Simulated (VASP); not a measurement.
Here is a VASP 6.6.1 calculation.

File INCAR:

```
SYSTEM = CaF7
PREC = Accurate
ENCUT = 600
EDIFF = 1E-6
ISMEAR = 0
SIGMA = 0.1
LREAL = .False.
LASPH = .True.
NELM = 120
ALGO = Normal
ISIF = 2
LWAVE = .False.
LCHARG = .True.
GGA = PE
LELF = .True.
LVHAR = .True.
NBANDS = 40
GGA_COMPAT = .False.
```

File KPOINTS:

```
Automatic mesh
0
Gamma
  4 4 4
  0 0 0
```

File POSCAR:

```
CaF7
1.0
   -2.8167246961      2.8167246961      2.8167246961
    2.8167246961     -2.8167246961      2.8167246961
    2.8167246961      2.8167246961     -2.8167246961
Ca F
1 7
Direct
    0.0000000000      0.0000000000      0.0000000000
    0.0000000000      0.5000000000      0.5000000000
    0.5000000000      0.5000000000      0.0000000000
    0.5000000000      0.0000000000      0.5000000000
    0.0000000000      0.0000000000      0.5000000000
    0.0000000000      0.5000000000      0.0000000000
    0.5000000000      0.0000000000      0.0000000000
    0.5000000000      0.5000000000      0.5000000000
```

Potentials or basis: VASP PAW PBE potentials, release 64 (Ca_sv, F).

Command:

```sh
$ cat potpaw_PBE.64/Ca_sv/POTCAR potpaw_PBE.64/F/POTCAR > POTCAR
$ mpirun -np 1 vasp_std > vasp.out
```

**Question.** What does it give for the band gap on the k mesh?

**Answer.** Zero (an odd number of electrons rules out a gap without spin polarisation).

**Question.** What does it give for the pressure?

**Answer.** -0.3 GPa.

Caveat: the k points lie up to 0.39 Å⁻¹ apart, too coarse for converged energies and pressures of a metal; an odd number of electrons without spin polarisation forces a metal; a magnetic or distorted state may lie lower.

The PBE single point behind this (8 atoms in its input) needed 54 s (wall time) on one MPI rank of Intel Xeon (Emerald Rapids). The host was shared with other jobs, which can slow a run.
